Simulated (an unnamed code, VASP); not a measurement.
**BN in VASP and in the unnamed code**

The input INCAR:

```
PREC = Accurate ; ENCUT = 520
EDIFF = 1E-6 ; ISMEAR = 0
SIGMA = 0.05 ; LREAL = F
LASPH = T ; NELM = 60
ALGO = Normal ; ISIF = 2
LWAVE = F ; LCHARG = T
GGA = PE ; LELF = T
LVHAR = T ; NBANDS = 36
```

The input KPOINTS:

```
Automatic mesh
0
Gamma
  10 10 2
```

Contents of POSCAR:

```
BN
1.0
   -2.5545800960      0.0000000000      0.0000000000
   -1.2772900480     -2.2123312592      0.0000000000
   -0.5109160192      0.0000000000     12.6735436055
B N
6 6
Direct
    0.6541829430      0.6666666667      0.0624186182
    0.5875162764      0.6666666667      0.3957519516
    0.5208496097      0.6666666667      0.7290852849
    0.1541829430      0.3333333333      0.8957519516
    0.2875162764      0.3333333333      0.2290852849
    0.2208496097      0.3333333333      0.5624186182
    0.4791570570      0.6666666667      0.9375480484
    0.6124903903      0.6666666667      0.2708813818
    0.5458237236      0.6666666667      0.6042147151
    0.1791570570      0.3333333333      0.7708813818
    0.3124903903      0.3333333333      0.1042147151
    0.2458237236      0.3333333333      0.4375480484
```

Input for the unnamed code:

```yaml
crystal:
  lattice:
    - [-2.554580096, 0.0, 0.0]
    - [-1.277290048, -2.2123312592, 0.0]
    - [-0.5109160192, 0.0, 12.6735436055]
  atoms:
    - { symbol: B, position: [0.654182943, 0.6666666667, 0.0624186182] }
    - { symbol: B, position: [0.5875162764, 0.6666666667, 0.3957519516] }
    - { symbol: B, position: [0.5208496097, 0.6666666667, 0.7290852849] }
    - { symbol: B, position: [0.154182943, 0.3333333333, 0.8957519516] }
    - { symbol: B, position: [0.2875162764, 0.3333333333, 0.2290852849] }
    - { symbol: B, position: [0.2208496097, 0.3333333333, 0.5624186182] }
    - { symbol: "N", position: [0.479157057, 0.6666666667, 0.9375480484] }
    - { symbol: "N", position: [0.6124903903, 0.6666666667, 0.2708813818] }
    - { symbol: "N", position: [0.5458237236, 0.6666666667, 0.6042147151] }
    - { symbol: "N", position: [0.179157057, 0.3333333333, 0.7708813818] }
    - { symbol: "N", position: [0.3124903903, 0.3333333333, 0.1042147151] }
    - { symbol: "N", position: [0.2458237236, 0.3333333333, 0.4375480484] }
basis:
  ecutwfc: 420
kpoints:
  mp_grid: { grid: [10, 10, 2] }
hamiltonian:
  xc: pbe
scf:
  occupations: { method: gaussian, width: 0.05 }
output:
  forces: true
  stress: true
  eigenvalues: true
```

Alike in both runs: task single point; functional PBE; k mesh 10 × 10 × 2; occupations gaussian, width 0.05 eV; no spin polarisation.

|  | VASP | unnamed code |
| --- | --- | --- |
| version | VASP 6.6.1 | unnamed code |
| potentials or method | VASP PAW PBE potentials, release 64 (B, N) | scalar-relativistic, plane waves, PAW |
| plane-wave cutoff (eV) | 520 | 420 |
| valence electrons in the cell | 48 | 48 |

```tsv
	VASP	unnamed code	unnamed code less VASP
gap on the k mesh at the Fermi level (eV)	4.95	4.96	+0.008
least direct gap on the mesh (eV)	7.09	7.10	+0.009
pressure (GPa)	0.1	-0.1	-0.22
traceless stress, the component that is largest in VASP (GPa)	11.83	11.82	-0.011
rms of the force components (eV/Å)	0.583	0.584	+0.0005
```

Atom by atom the forces differ by 0.003 eV/Å (rms over components).

Cost of the runs:

|  | VASP | unnamed code |
| --- | --- | --- |
| wall time | not given | 13 s |
| run on | 1 core | 2 threads |
| processor | Intel Xeon Platinum 8488C (Sapphire Rapids) | Intel Xeon Platinum 8259CL (Skylake/Cascade Lake) |
| launch command | `mpirun -np 1 vasp_std > vasp.out` | `dft run input.yaml --threads 2 --pin off --max-ram 5120MiB --backend cpu --events-out ev --progress --plain --runs-dir out` |

Each time is that of a single run on a shared host, so it is rough. A run may also have computed things that aren't shown. The unnamed code was a development build.
